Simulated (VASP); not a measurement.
# Na3Al (Fm-3m) in VASP: single point with LDA

Aim: the single point of Na3Al with LDA.

Everything below comes from runs of VASP 6.6.1. Logs are shortened: lines on timing, memory, paths and dates and some standing lists are left out, and cuts for length are marked.

## Step 1: The cell of the first run

Symmetry: Fm-3m, No. 225, cubic system. Conventional cell: a = 7.666 Å, b = 7.666 Å, c = 7.666 Å, α = 90.00°, β = 90.00°, γ = 90.00°. Within 4.4 Å of Na (site symmetry -43m) lie 10 Na at 3.32 to 3.83 Å and 4 Al at 3.32 Å. Na (site symmetry m-3m) has 8 Na at 3.32 Å and 6 Al at 3.83 Å within 4.4 Å. Within 4.4 Å of Al (site symmetry m-3m) lie 14 Na at 3.32 to 3.83 Å.

## Step 2: Single point, LDA

Contents of INCAR:

```
PREC = Accurate ; ENCUT = 500
EDIFF = 1E-6 ; ISMEAR = 1
SIGMA = 0.1 ; LREAL = False
LASPH = True ; NELM = 120
ALGO = Normal ; ISIF = 2
LWAVE = False ; LCHARG = False
NBANDS = 20 ; GGA_COMPAT = False
```

Contents of KPOINTS:

```
Automatic mesh
0
Gamma
  6 6 6
```

Contents of POSCAR:

```
Na3Al
1.0
    0.0000000000      3.8330040000      3.8330040000
    3.8330040000      0.0000000000      3.8330040000
    3.8330040000      3.8330040000      0.0000000000
Na Al
3 1
Direct
    0.2500000000      0.2500000000      0.2500000000
    0.7500000000      0.7500000000      0.7500000000
    0.5000000000      0.5000000000      0.5000000000
    0.0000000000      0.0000000000      0.0000000000
```

Potentials or basis: VASP PAW LDA potentials, release 64 (Na_pv, Al).

Launch:

```console
$ cat potpaw_LDA.64/Na_pv/POTCAR potpaw_LDA.64/Al/POTCAR > POTCAR
$ mpirun -np 1 vasp_std > vasp.out
```

OUTCAR:

```text
PREC = Accurate
   ENCUT = 500
   EDIFF = 1E-6
   ISMEAR = 1
   LREAL = False
   LASPH = True
   NELM = 120
   ISIF = 2

 ion  position               nearest neighbor table
   1  0.250  0.250  0.250-
   2  0.750  0.750  0.750-
   3  0.500  0.500  0.500-
   4  0.000  0.000  0.000-

  LATTYP: Found a face centered cubic cell.
 ALAT       =     7.6660080000

  Lattice vectors:

 A1 = (   0.0000000000,   3.8330040000,   3.8330040000)
 A2 = (   3.8330040000,   0.0000000000,   3.8330040000)
 A3 = (   3.8330040000,   3.8330040000,   0.0000000000)

Analysis of symmetry for initial positions (statically):
=====================================================================
 Subroutine PRICEL returns:
 Original cell was already a primitive cell.

 Routine SETGRP: Setting up the symmetry group for a
 face centered cubic supercell.

 Subroutine GETGRP returns: Found 48 space group operations
 (whereof 48 operations were pure point group operations)
 out of a pool of 48 trial point group operations.

The static configuration has the point symmetry O_h .

Analysis of symmetry for dynamics (positions and initial velocities):
=====================================================================
 Subroutine PRICEL returns:
 Original cell was already a primitive cell.

 Routine SETGRP: Setting up the symmetry group for a
 face centered cubic supercell.

 Subroutine GETGRP returns: Found 48 space group operations
 (whereof 48 operations were pure point group operations)
 out of a pool of 48 trial point group operations.

The dynamic configuration has the point symmetry O_h .

 Subroutine INISYM returns: Found 48 space group operations
 (whereof 48 operations are pure point group operations),
 and found     1 'primitive' translations

----------------------------------------------------------------------------------------

                                     Primitive cell

  volume of cell :     112.6284

  direct lattice vectors                    reciprocal lattice vectors
[... 74 lines left out ...]
   ISTART =      0    job   : 0-new  1-cont  2-samecut
   ICHARG =      2    charge: 1-file 2-atom 10-const
   ISPIN  =      1    spin polarized calculation?
   LNONCOLLINEAR =      F non collinear calculations
   LSORBIT =      F    spin-orbit coupling
   LASPH  =      T    aspherical Exc in radial PAW
   ENCUT  =  500.0 eV  36.75 Ry    6.06 a.u.   9.88  9.88  9.88*2*pi/ulx,y,z
   NELM   =    120;   NELMIN=  2; NELMDL= -5     # of ELM steps
   EDIFF  = 0.1E-05   stopping-criterion for ELM
   LREAL  =      F    real-space projection
   EDIFFG = 0.1E-04   stopping-criterion for IOM
   NSW    =      0    number of steps for IOM
   IBRION =     -1    ionic relax: 0-MD 1-quasi-New 2-CG
   NFREE  =      0    steps in history (QN), initial steepest desc. (CG)
   ISIF   =      2    stress and relaxation
   ISYM   =      2    0-nonsym 1-usesym 2-fastsym
   POTIM  = 0.5000    time-step for ionic-motion
   TEBEG  =    0.0;   TEEND  =   0.0 temperature during run
   PSTRESS=    0.0 pullay stress
   NELECT =      24.0000    total number of electrons
   NUPDOWN=      -1.0000    fix difference up-down
   EMIN   =  10.00;   EMAX   =-10.00  energy-range for DOS
   EFERMI =   0.00;   METHOD = LEGACY
   ISMEAR =     1;   SIGMA  =   0.10  broadening in eV -4-tet -1-fermi 0-gaus
   EFERMI_NEDOS =   21; number of points for ismear=-14 and -15
   IALGO  =     38    algorithm
   IMIX   =      4    mixing-type and parameters
     AMIX     =   0.40;   BMIX     =  1.00
     AMIX_MAG =   1.60;   BMIX_MAG =  1.00
  volume/ion in A,a.u.               =      28.16       190.01
  Fermi-wavevector in a.u.,A,eV,Ry     =   0.977828  1.847828 13.009188  0.956148
  Thomas-Fermi vector in A             =   2.108556
   LORBIT       =      0    0 simple, 1 ext, 2 COOP (PROOUT), +10 PAW based schemes
   GGA     = CA    functional components
   LHFCALC =     F    Hartree Fock is set to
   AEXX    =    0.0000 exact exchange contribution
   IVDW    =     0    specifies the selected vdW correction
   LEPSILON=     F    determine dielectric tensor
   LRPA    =     F    only Hartree local field effects (RPA)
 non-spin polarized calculation
 Methfessel and Paxton  Order N= 1 SIGMA  =   0.10
  energy-cutoff  :      500.00
  volume of cell :      112.63
 maximum number of plane-waves:      2884
   NGX = 19   NGY = 19   NGZ = 19

 number of electron      23.9999979 magnetization

 Free energy of the ion-electron system (eV)
  ---------------------------------------------------
  ext. energy  EPLUGINS =         0.00000000
  ---------------------------------------------------
  free energy    TOTEN  =        -7.84215652 eV

  energy without entropy =       -7.83567805  energy(sigma->0) =       -7.83999703

 E-fermi :   1.2879     XC(G=0):  -7.7771

 val. band max:        1.2708692872   @ k =   0.5000   0.3333   0.0000
 cond. band min:       1.2968400292   @ k =   0.5000   0.3333   0.1667
 fundamental gap:      0.0259707420
 Fermi energy:         1.2879236726

 k-point     1 :       0.0000    0.0000    0.0000
  band No.  band energies     occupation
      1     -23.4587      2.00000
      2     -23.4587      2.00000
      3     -23.4587      2.00000
      4     -23.0486      2.00000
      5     -23.0486      2.00000
      6     -23.0486      2.00000
[... 357 lines left out ...]
     19       8.1870      0.00000
     20       8.9458      0.00000

------------------------ aborting loop because EDIFF is reached ----------------------------------------

  FORCE on cell =-STRESS in cart. coord.  units (eV):
  Direction    XX          YY          ZZ          XY          YZ          ZX
  --------------------------------------------------------------------------------------
  -------------------------------------------------------------------------------------
  Total       -0.8584069     -0.8584069     -0.8584069      0.0000000     -0.0000000      0.0000000
  in kB      -12.2111328    -12.2111328    -12.2111328      0.0000000     -0.0000000      0.0000000
  external PRESSURE =     -12.2111328 kB  Pullay stress =       0.0000000 kB

 VOLUME and BASIS-vectors are now :
 -----------------------------------------------------------------------------
  energy-cutoff  :      500.00
  volume of cell :      112.63
      direct lattice vectors                 reciprocal lattice vectors
     0.000000000  3.833004000  3.833004000    -0.130445990  0.130445990  0.130445990
     3.833004000  0.000000000  3.833004000     0.130445990 -0.130445990  0.130445990
     3.833004000  3.833004000  0.000000000     0.130445990  0.130445990 -0.130445990

 POSITION                                       TOTAL-FORCE (eV/Angst)
 -----------------------------------------------------------------------------------
      1.91650      1.91650      1.91650         0.000000      0.000000      0.000000
      5.74951      5.74951      5.74951        -0.000000     -0.000000     -0.000000
      3.83300      3.83300      3.83300        -0.000000      0.000000     -0.000000
      0.00000      0.00000      0.00000        -0.000000      0.000000     -0.000000
 -----------------------------------------------------------------------------------
    total drift:                               -0.000000     -0.000000      0.000000

  FREE ENERGIE OF THE ION-ELECTRON SYSTEM (eV)
  ---------------------------------------------------
  free  energy   TOTEN  =        -7.8421565218 eV

  energy  without entropy=       -7.8356780541  energy(sigma->0) =       -7.83999703
```

OSZICAR:

```text
N       E                     dE             d eps       ncg     rms          rms(c)
DAV:   1     0.177700985898E+03    0.17770E+03   -0.12034E+04   648   0.111E+03
DAV:   2     0.133961393697E+01   -0.17636E+03   -0.17369E+03   664   0.317E+02
DAV:   3    -0.773945876874E+01   -0.90791E+01   -0.90440E+01   732   0.863E+01
DAV:   4    -0.789989622605E+01   -0.16044E+00   -0.16039E+00   736   0.115E+01
DAV:   5    -0.790538136371E+01   -0.54851E-02   -0.54851E-02   812   0.200E+00    0.941E-01
DAV:   6    -0.786116093605E+01    0.44220E-01   -0.39366E-02   776   0.252E+00    0.581E-01
DAV:   7    -0.784296714083E+01    0.18194E-01   -0.46861E-02   808   0.141E+00    0.153E-01
DAV:   8    -0.784220030896E+01    0.76683E-03   -0.56221E-03   728   0.785E-01    0.792E-02
DAV:   9    -0.784215949935E+01    0.40810E-04   -0.47340E-04   756   0.272E-01    0.414E-02
DAV:  10    -0.784216372109E+01   -0.42217E-05   -0.28347E-05   880   0.415E-02    0.117E-02
DAV:  11    -0.784215662413E+01    0.70970E-05   -0.30735E-05   852   0.711E-02    0.146E-03
DAV:  12    -0.784215652185E+01    0.10228E-06   -0.67831E-07   408   0.464E-03
   1 F= -.78421565E+01 E0= -.78399970E+01  d E =-.647847E-02
```

Run time: 25 s. Hardware: 1 thread of Intel Xeon 8481C, shared host; peak memory 0.19 GiB.

Results:

| Quantity | Value |
| --- | --- |
| Free energy | -7.8422 eV |
| Pressure | -1.2 GPa |
| Band gap on the k mesh | zero (bands 12 and 13 overlap by 1.95 eV) |

Levels at points of the mesh, in eV from the Fermi level:
| k point | band 9 | band 10 | band 11 | band 12 | band 13 | band 14 |
| --- | --- | --- | --- | --- | --- | --- |
| (0.00, 0.00, 0.00) | -24.32 | -5.44 | 1.10 | 1.10 | 1.10 | 1.45 |
| (0.50, 0.00, 0.00) | -24.33 | -4.49 | -2.30 | 0.73 | 0.73 | 1.85 |
| (0.50, 0.50, 0.00) | -24.32 | -4.19 | -1.85 | -0.17 | -0.17 | 0.45 |

The gap in the log of VASP goes by the Fermi energy; the results here count the filled bands.